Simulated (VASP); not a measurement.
# Ir4Pt3 (P-3m1) in VASP: a series of runs

Runs on Ir4Pt3. Level: PBE. Tasks: relaxation of cell and atoms, relaxation of shape and atoms at fixed volume.

All numbers are computed with VASP 6.6.1; they aren't measurements. Logs are shortened: lines on timing, memory, paths and dates and some standing lists are left out, and cuts for length are marked.

## 1. The cell of the first run

Symmetry: P-3m1, No. 164, trigonal system. Conventional cell: a = 2.771 Å, b = 2.771 Å, c = 15.807 Å, α = 90.00°, β = 90.00°, γ = 120.00°. Within 3.6 Å of Ir (site symmetry 3m) lie 6 Pt at 2.74 to 2.81 Å and 6 Ir at 2.77 Å. Within 3.5 Å of Ir (site symmetry 3m) lie 9 Ir at 2.67 to 2.77 Å and 3 Pt at 2.80 Å. Pt (site symmetry 3m) has 6 Pt at 2.77 Å and 6 Ir at 2.80 to 2.81 Å within 3.7 Å. Pt (site symmetry -3m) has 6 Ir at 2.74 Å and 6 Pt at 2.77 Å within 3.6 Å.

## 2. Relaxation of cell and atoms, PBE

INCAR reads:

```
  ALGO = Normal
  EDIFF = 1E-7
  EDIFFG = -0.001
  ENCUT = 500
  GGA = PE
  GGA_COMPAT = False
  IBRION = 2
  ISIF = 3
  ISMEAR = 0
  LASPH = True
  LCHARG = False
  LREAL = False
  LWAVE = False
  NELM = 120
  NELMIN = 4
  NSW = 80
  PREC = Accurate
  SIGMA = 0.1
```

KPOINTS reads:

```
k-points
0
Gamma
  12 12 2
```

POSCAR reads:

```
Ir4Pt3
1.0
    2.7711205488      0.0000000000      0.0000000000
   -1.3855602744      2.3998607922      0.0000000000
    0.0000000000      0.0000000000     15.8070277247
Ir Pt
4 3
Direct
    0.3333333333      0.6666666667      0.3590040633
    0.6666666667      0.3333333333      0.6409959367
    0.6666666667      0.3333333333      0.9322028965
    0.3333333333      0.6666666667      0.0677971035
    0.0000000000      0.0000000000      0.2130211048
    0.0000000000      0.0000000000      0.7869788952
    0.0000000000      0.0000000000      0.5000000000
```

Potentials or basis: VASP PAW PBE potentials, release 64 (Ir, Pt).

Run with:

```console
> cat potpaw_PBE.64/Ir/POTCAR potpaw_PBE.64/Pt/POTCAR > POTCAR
> mpirun -np 1 vasp_std > vasp.out
```

OUTCAR:

```text
EDIFF = 1E-7
   EDIFFG = -0.001
   ENCUT = 500
   GGA = PE
   IBRION = 2
   ISIF = 3
   ISMEAR = 0
   LASPH = True
   LREAL = False
   NELM = 120
   NELMIN = 4
   NSW = 80
   PREC = Accurate

 ion  position               nearest neighbor table
   1  0.333  0.667  0.359-   7 2.74   7 2.74   7 2.74   5 2.81   5 2.81   5 2.81
   2  0.667  0.333  0.641-   7 2.74   7 2.74   7 2.74   6 2.81   6 2.81   6 2.81
   3  0.667  0.333  0.932-   4 2.67   4 2.67   4 2.67   6 2.80   6 2.80   6 2.80
   4  0.333  0.667  0.068-   3 2.67   3 2.67   3 2.67   5 2.80   5 2.80   5 2.80
   5  0.000  0.000  0.213-   4 2.80   4 2.80   4 2.80   1 2.81   1 2.81   1 2.81
   6  0.000  0.000  0.787-   3 2.80   3 2.80   3 2.80   2 2.81   2 2.81   2 2.81
   7  0.000  0.000  0.500-   1 2.74   2 2.74   1 2.74   2 2.74   2 2.74   1 2.74

  LATTYP: Found a hexagonal cell.
 ALAT       =     2.7711205488
 C/A-ratio  =     5.7042006821

  Lattice vectors:

 A1 = (   2.7711205488,   0.0000000000,   0.0000000000)
 A2 = (  -1.3855602744,   2.3998607922,   0.0000000000)
 A3 = (   0.0000000000,   0.0000000000,  15.8070277247)

Analysis of symmetry for initial positions (statically):
=====================================================================
 Subroutine PRICEL returns:
 Original cell was already a primitive cell.

 Routine SETGRP: Setting up the symmetry group for a
 hexagonal supercell.

 Subroutine GETGRP returns: Found 12 space group operations
 (whereof 12 operations were pure point group operations)
 out of a pool of 24 trial point group operations.

The static configuration has the point symmetry D_3d.

Analysis of symmetry for dynamics (positions and initial velocities):
=====================================================================
 Subroutine PRICEL returns:
 Original cell was already a primitive cell.

 Routine SETGRP: Setting up the symmetry group for a
 hexagonal supercell.

 Subroutine GETGRP returns: Found 12 space group operations
 (whereof 12 operations were pure point group operations)
 out of a pool of 24 trial point group operations.

The dynamic configuration has the point symmetry D_3d.

 Subroutine INISYM returns: Found 12 space group operations
 (whereof 12 operations are pure point group operations),
 and found     1 'primitive' translations

----------------------------------------------------------------------------------------

                                     Primitive cell

  volume of cell :     105.1215

  direct lattice vectors                    reciprocal lattice vectors
     2.771120549  0.000000000  0.000000000     0.360864850  0.208345418  0.000000000
    -1.385560274  2.399860792  0.000000000     0.000000000  0.416690836  0.000000000
     0.000000000  0.000000000 15.807027725     0.000000000  0.000000000  0.063263000

  length of vectors
     2.771120549  2.771120549 15.807027725     0.416690836  0.416690836  0.063263000

  position of ions in fractional coordinates (direct lattice)
     0.333333333  0.666666667  0.359004063
     0.666666667  0.333333333  0.640995937
     0.666666667  0.333333333  0.932202897
     0.333333333  0.666666667  0.067797103
     0.000000000  0.000000000  0.213021105
     0.000000000  0.000000000  0.786978895
     0.000000000  0.000000000  0.500000000

  ion indices of the primitive-cell ions
   primitive index   ion index
                 1           1
                 2           2
                 3           3
                 4           4
                 5           5
                 6           6
                 7           7

----------------------------------------------------------------------------------------

 KPOINTS: k-points

Automatic generation of k-mesh.
 Grid dimensions read from file:
 generate k-points for:   12   12    2

 Generating k-lattice:

  Cartesian coordinates                     Fractional coordinates (reciprocal lattice)
     0.030072071  0.017362118  0.000000000     0.083333333  0.000000000  0.000000000
     0.000000000  0.034724236  0.000000000     0.000000000  0.083333333  0.000000000
     0.000000000  0.000000000  0.031631500     0.000000000  0.000000000  0.500000000

  Length of vectors
     0.034724236  0.034724236  0.031631500

  Shift w.r.t. Gamma in fractional coordinates (k-lattice)
     0.000000000  0.000000000  0.000000000

 Subroutine IBZKPT returns following result:
 ===========================================

 Found     38 irreducible k-points:

 Following reciprocal coordinates:
            Coordinates               Weight
  0.000000  0.000000  0.000000      1.000000
  0.083333 -0.000000  0.000000      6.000000
  0.166667 -0.000000  0.000000      6.000000
  0.250000 -0.000000  0.000000      6.000000
  0.333333  0.000000  0.000000      6.000000
  0.416667 -0.000000  0.000000      6.000000
[... 16 lines left out ...]
  0.250000 -0.000000  0.500000      6.000000
  0.333333  0.000000  0.500000      6.000000
 [... further k-points ...]
[... 24 lines left out ...]
   ISIF   =      3    stress and relaxation
   ISYM   =      2    0-nonsym 1-usesym 2-fastsym
   POTIM  = 0.5000    time-step for ionic-motion
   TEBEG  =    0.0;   TEEND  =   0.0 temperature during run
   PSTRESS=    0.0 pullay stress
   NELECT =      66.0000    total number of electrons
   NUPDOWN=      -1.0000    fix difference up-down
   EMIN   =  10.00;   EMAX   =-10.00  energy-range for DOS
   EFERMI =   0.00;   METHOD = LEGACY
   ISMEAR =     0;   SIGMA  =   0.10  broadening in eV -4-tet -1-fermi 0-gaus
   EFERMI_NEDOS =   21; number of points for ismear=-14 and -15
   IALGO  =     38    algorithm
   IMIX   =      4    mixing-type and parameters
     AMIX     =   0.40;   BMIX     =  1.00
     AMIX_MAG =   1.60;   BMIX_MAG =  1.00
  volume/ion in A,a.u.               =      15.02       101.34
  Fermi-wavevector in a.u.,A,eV,Ry     =   1.401820  2.649056 26.736799  1.965099
  Thomas-Fermi vector in A             =   2.524643
   LORBIT       =      0    0 simple, 1 ext, 2 COOP (PROOUT), +10 PAW based schemes
   GGA     = PE    functional components
   LHFCALC =     F    Hartree Fock is set to
   AEXX    =    0.0000 exact exchange contribution
   IVDW    =     0    specifies the selected vdW correction
   LEPSILON=     F    determine dielectric tensor
   LRPA    =     F    only Hartree local field effects (RPA)
 conjugate gradient relaxation of ions
 non-spin polarized calculation
 Gauss-broadening in eV      SIGMA  =   0.10
  energy-cutoff  :      500.00
  volume of cell :      105.12
 maximum number of plane-waves:      2703
   NGX = 11   NGY = 11   NGZ = 57

--------------------------------------- Ionic step        1  -------------------------------------------

 number of electron      66.0000008 magnetization

 Free energy of the ion-electron system (eV)
  ---------------------------------------------------
  ext. energy  EPLUGINS =         0.00000000
  ---------------------------------------------------
  free energy    TOTEN  =       -53.02121932 eV

  energy without entropy =      -52.97259140  energy(sigma->0) =      -52.99690536

------------------------ aborting loop because EDIFF is reached ----------------------------------------

  FORCE on cell =-STRESS in cart. coord.  units (eV):
  Direction    XX          YY          ZZ          XY          YZ          ZX
  --------------------------------------------------------------------------------------
  -------------------------------------------------------------------------------------
  Total       -0.0307726     -0.0307726      0.0038216      0.0000000      0.0000000      0.0000000
  in kB       -0.4690116     -0.4690116      0.0582454      0.0000000      0.0000000      0.0000000
  external PRESSURE =      -0.2932593 kB  Pullay stress =       0.0000000 kB
[... 104 lines left out ...]
  FREE ENERGIE OF THE ION-ELECTRON SYSTEM (eV)
  ---------------------------------------------------
  free  energy   TOTEN  =       -53.0212865307 eV

  energy  without entropy=      -52.9726549665  energy(sigma->0) =      -52.99697075

[... ionic steps 4 to 10 ...]

--------------------------------------- Ionic step       11  -------------------------------------------

 number of electron      66.0000008 magnetization

------------------------ aborting loop because EDIFF is reached ----------------------------------------

  FORCE on cell =-STRESS in cart. coord.  units (eV):
  Direction    XX          YY          ZZ          XY          YZ          ZX
  --------------------------------------------------------------------------------------
  -------------------------------------------------------------------------------------
  Total        0.0067757      0.0067757      0.0127062      0.0000000      0.0000000     -0.0000000
  in kB        0.1032935      0.1032935      0.1937021      0.0000000      0.0000000     -0.0000000
  external PRESSURE =       0.1334297 kB  Pullay stress =       0.0000000 kB
[... 67 lines left out ...]
  energy  without entropy=      -52.9726874023  energy(sigma->0) =      -52.99699216

--------------------------------------- Ionic step       13  -------------------------------------------

 number of electron      66.0000008 magnetization

 Free energy of the ion-electron system (eV)
  ---------------------------------------------------
  ext. energy  EPLUGINS =         0.00000000
  ---------------------------------------------------
  free energy    TOTEN  =       -53.02129722 eV

  energy without entropy =      -52.97269293  energy(sigma->0) =      -52.99699508

 E-fermi :  10.3040     XC(G=0): -13.5836

 val. band max:       10.3006545450   @ k =   0.2500   0.0833   0.5000
 cond. band min:      10.3074905773   @ k =   0.4167   0.0833   0.0000
 fundamental gap:      0.0068360323
 Fermi energy:        10.3039681811

 k-point     1 :       0.0000    0.0000    0.0000
  band No.  band energies     occupation
      1      -0.1705      2.00000
      2       0.5301      2.00000
      3       0.7733      2.00000
      4       2.2525      2.00000
      5       2.3669      2.00000
      6       2.7694      2.00000
[... 997 lines left out ...]
     38      10.7248      0.00000
     39      10.9251      0.00000

 [... further k-points ...]
[... 5 lines left out ...]
  --------------------------------------------------------------------------------------
  -------------------------------------------------------------------------------------
  Total        0.0012016      0.0012016     -0.0059477      0.0000000      0.0000000      0.0000000
  in kB        0.0183165      0.0183165     -0.0906657      0.0000000      0.0000000      0.0000000
  external PRESSURE =      -0.0180109 kB  Pullay stress =       0.0000000 kB
[... 22 lines left out ...]
  FREE ENERGIE OF THE ION-ELECTRON SYSTEM (eV)
  ---------------------------------------------------
  free  energy   TOTEN  =       -53.0212972225 eV

  energy  without entropy=      -52.9726929281  energy(sigma->0) =      -52.99699508

 reached required accuracy - stopping structural energy minimisation
```

Wall time 11 min (1 thread of Intel Xeon 6975P-C (Granite Rapids), shared host); peak memory 0.26 GiB.

Results:

```
Free energy                           : -53.0213 eV
Relaxed volume                        : 15.01 Å³/atom
Relaxed cell                          : a = 2.771 Å, b = 2.771 Å, c = 15.806 Å, α = 90.00°, β = 90.00°, γ = 120.00°
Space group after relaxing (to 0.1 Å) : P-3m1 (No. 164)
Energy gained by relaxing             : 0.0 meV/atom
Ionic steps                           : 13
Pressure after relaxing               : 0.0 GPa
Band gap on the k mesh                : zero (bands 33 and 34 overlap by 2.18 eV)
```

Final structure:
```
Ir Pt
1.0
     2.77094    0.00000    0.00000
    -1.38547    2.39970    0.00000
     0.00000    0.00000   15.80639
Ir Pt
4 3
Direct
  0.33333 0.66667 0.35903
  0.66667 0.33333 0.64097
  0.66667 0.33333 0.93209
  0.33333 0.66667 0.06791
  0.00000 0.00000 0.21308
  0.00000 0.00000 0.78692
  0.00000 0.00000 0.50000
```

Levels at points of the mesh, in eV from the Fermi level:
| k point | band 29 | band 30 | band 31 | band 32 | band 33 | band 34 | band 35 | band 36 |
| --- | --- | --- | --- | --- | --- | --- | --- | --- |
| (0.00, 0.00, 0.00) | -1.81 | -1.81 | -1.43 | -1.42 | -1.31 | -1.31 | -0.97 | -0.97 |
| (0.50, 0.00, 0.00) | 0.05 | 0.48 | 0.57 | 0.62 | 0.79 | 1.10 | 1.14 | 1.18 |
| (0.00, 0.00, 0.50) | -2.13 | -1.63 | -1.63 | -1.31 | -1.31 | -1.07 | -1.07 | -0.60 |
| (0.50, 0.00, 0.50) | 0.13 | 0.28 | 0.31 | 0.68 | 0.79 | 1.08 | 1.15 | 1.18 |

Caveat: the highest band is partly filled, so the run has too few bands; spin-orbit coupling is left out, which moves the levels of the heavy elements.

## 3. Relaxation of shape and atoms at fixed volume, PBE (15.47 Å³/atom)

This run uses another cell than the first one, of 15.47 Å³/atom.

INCAR reads:

```
SYSTEM = Ir4Pt3
PREC = Accurate
ENCUT = 500
EDIFF = 1E-7
ISMEAR = 0
SIGMA = 0.1
LREAL = .False.
LASPH = .True.
NELM = 120
ALGO = Normal
ISIF = 4
LWAVE = .False.
LCHARG = .False.
GGA = PE
IBRION = 2
NSW = 50
EDIFFG = -0.01
GGA_COMPAT = .False.
NELMIN = 4
```

KPOINTS reads:

```
regular mesh
0
Gamma
  12 12 2
  0 0 0
```

POSCAR, as its differences from that of step 2:

```diff
@@ -2,5 +2,5 @@
 1.0
-    2.7711205488      0.0000000000      0.0000000000
-   -1.3855602744      2.3998607922      0.0000000000
-    0.0000000000      0.0000000000     15.8070277247
+    2.7985591704      0.0000000000      0.0000000000
+   -1.3992795852      2.4236233356      0.0000000000
+    0.0000000000      0.0000000000     15.9635431287
 Ir Pt
```

Potentials or basis: VASP PAW PBE potentials, release 64 (Ir, Pt).

Run with:

```console
> cat potpaw_PBE.64/Ir/POTCAR potpaw_PBE.64/Pt/POTCAR > POTCAR
> mpirun -np 1 vasp_std > vasp.out
```

Run time: 5.7 min. Hardware: 1 thread of Intel Xeon 6975P-C (Granite Rapids), shared host; peak memory 0.29 GiB.

The run converged. Its results:

* Free energy: -52.9395 eV
* Energy gained by relaxing: 0.1 meV/atom
* Ionic steps: 4
* Pressure after relaxing: -8.2 GPa
* Largest force after relaxing: 0.006 eV/Å
* Band gap on the k mesh: zero (bands 33 and 34 overlap by 2.06 eV)

Forces on the atoms (eV/Å):
```
Ir   0.000  0.000  0.006
Ir   0.000  0.000 -0.006
Ir   0.000  0.000 -0.003
Ir   0.000  0.000  0.003
Pt   0.000  0.000  0.000
Pt   0.000  0.000  0.000
Pt   0.000  0.000  0.000
```

The path:
```csv
step,energy change (eV),largest force (eV/Å),pressure (GPa),volume (Å³)
1,0.0000,0.0919,-8.30,108.28
2,-0.0005,0.0220,-8.23,108.28
3,-0.0005,0.0207,-8.23,108.28
4,-0.0006,0.0063,-8.22,108.28
```

Final structure:
```
CELL_PARAMETERS angstrom
2.79796 0.00000 0.00000
-1.39898 2.42310 0.00000
0.00000 0.00000 15.97042
ATOMIC_POSITIONS crystal
Ir 0.33333 0.66667 0.35923
Ir 0.66667 0.33333 0.64077
Ir 0.66667 0.33333 0.93249
Ir 0.33333 0.66667 0.06751
Pt 0.00000 0.00000 0.21298
Pt 0.00000 0.00000 0.78702
Pt 0.00000 0.00000 0.50000
```

Levels at points of the mesh, in eV from the Fermi level:
```csv
k point,band 30,band 31,band 32,band 33,band 34,band 35
"(0.00, 0.00, 0.00)",-1.71,-1.32,-1.31,-1.25,-1.25,-0.94
"(0.50, 0.00, 0.00)",0.45,0.53,0.68,0.74,1.04,1.09
"(0.00, 0.00, 0.50)",-1.55,-1.55,-1.25,-1.25,-1.04,-1.04
"(0.50, 0.00, 0.50)",0.26,0.29,0.64,0.74,1.02,1.09
```

Caveat: the highest band is partly filled, so the run has too few bands; spin-orbit coupling is left out, which moves the levels of the heavy elements.

## 4. Relaxation of shape and atoms at fixed volume, PBE (15.92 Å³/atom)

This run uses another cell than the first one, of 15.92 Å³/atom.

INCAR reads:

```
PREC = Accurate
ENCUT = 500
EDIFF = 1E-7
ISMEAR = 0
SIGMA = 0.1
LREAL = F
LASPH = T
NELM = 120
ALGO = Normal
ISIF = 4
LWAVE = F
LCHARG = F
GGA = PE
IBRION = 2
NSW = 50
EDIFFG = -0.01
GGA_COMPAT = F
NELMIN = 4
```

KPOINTS reads:

```
regular mesh
0
Gamma
  12 12 2
```

POSCAR reads:

```
Ir4Pt3
1.0
    2.8248904841      0.0000000000      0.0000000000
   -1.4124452421      2.4464269222      0.0000000000
    0.0000000000      0.0000000000     16.1236620397
Ir Pt
4 3
Direct
    0.3333333333      0.6666666667      0.3592587597
    0.6666666667      0.3333333333      0.6407412403
    0.6666666667      0.3333333333      0.9325751205
    0.3333333333      0.6666666667      0.0674248795
    0.0000000000      0.0000000000      0.2129658628
    0.0000000000      0.0000000000      0.7870341372
    0.0000000000      0.0000000000      0.5000000000
```

Run with:

```console
> cat potpaw_PBE.64/Ir/POTCAR potpaw_PBE.64/Pt/POTCAR > POTCAR
> mpirun -np 1 vasp_std > vasp.out
```

Run time: 7 min. Hardware: 1 thread of Intel Xeon 6975P-C (Granite Rapids), shared host; peak memory 0.32 GiB.

The run converged. Its results:

- Free energy: -52.7116 eV
- Energy gained by relaxing: 0.1 meV/atom
- Ionic steps: 5
- Pressure after relaxing: -14.9 GPa
- Largest force after relaxing: 0.009 eV/Å
- Band gap on the k mesh: zero (bands 33 and 34 overlap by 2.00 eV)

Forces in eV/Å, atoms in the order of the input:
```
Ir   0.000  0.000  0.009
Ir   0.000  0.000 -0.009
Ir   0.000  0.000 -0.004
Ir   0.000  0.000  0.004
Pt   0.000  0.000 -0.002
Pt   0.000  0.000  0.002
Pt   0.000  0.000  0.000
```

The path:
| step | energy change (eV) | largest force (eV/Å) | pressure (GPa) | volume (Å³) |
| --- | --- | --- | --- | --- |
| 1 | 0.0000 | 0.1007 | -15.04 | 111.43 |
| 2 | -0.0007 | 0.0259 | -14.96 | 111.43 |
| 3 | -0.0007 | 0.0226 | -14.95 | 111.43 |
| 4 | -0.0007 | 0.0220 | -14.95 | 111.43 |
| 5 | -0.0008 | 0.0090 | -14.94 | 111.43 |

Final structure:
```
Ir Pt
1.0
     2.82417    0.00000    0.00000
    -1.41208    2.44580    0.00000
     0.00000    0.00000   16.13192
Ir Pt
4 3
Direct
  0.33333 0.66667 0.35951
  0.66667 0.33333 0.64049
  0.66667 0.33333 0.93293
  0.33333 0.66667 0.06707
  0.00000 0.00000 0.21291
  0.00000 0.00000 0.78709
  0.00000 0.00000 0.50000
```

Levels at points of the mesh, in eV from the Fermi level:
```
           k point  band 28  band 29  band 30  band 31  band 32  band 33  band 34  band 35  band 36  band 37
(0.00, 0.00, 0.00)    -1.81    -1.62    -1.62    -1.22    -1.21    -1.20    -1.20    -0.91    -0.91    -0.39
(0.50, 0.00, 0.00)    -0.01     0.05     0.42     0.50     0.68     0.73     0.98     1.04     1.07     1.47
(0.00, 0.00, 0.50)    -1.92    -1.92    -1.47    -1.47    -1.20    -1.20    -1.01    -1.01    -0.40    -0.33
(0.50, 0.00, 0.50)    -0.02     0.25     0.28     0.29     0.61     0.68     0.97     1.04     1.07     1.48
```

Caveat: the highest band is partly filled, so the run has too few bands; spin-orbit coupling is left out, which moves the levels of the heavy elements.

## 5. The runs side by side

```tsv
task	cell	gap on the mesh (eV)	pressure (GPa)	largest force (eV/Å)
relaxation of cell and atoms	relaxed from a = 2.771, b = 2.771, c = 15.807 Å, angles 90.0, 90.0, 120.0°, 7 atoms, atomic positions A	none	0.0	-
relaxation of shape and atoms at fixed volume	relaxed from a = 2.799, b = 2.799, c = 15.964 Å, angles 90.0, 90.0, 120.0°, 7 atoms, atomic positions A	none	-8.2	0.01
relaxation of shape and atoms at fixed volume	relaxed from a = 2.825, b = 2.825, c = 16.124 Å, angles 90.0, 90.0, 120.0°, 7 atoms, atomic positions B	none	-14.9	0.01
```

Alike in all rows: level PBE; potentials or basis VASP PAW PBE potentials, release 64 (Ir, Pt); no spin polarisation; k mesh 12 × 12 × 2; cutoff (eV) 500; smearing gaussian 0.1 eV.

Caveats: the highest band is partly filled, so the run has too few bands; spin-orbit coupling is left out, which moves the levels of the heavy elements.

Total energies depend on the potentials used, so only differences within one code and one set of settings carry meaning.
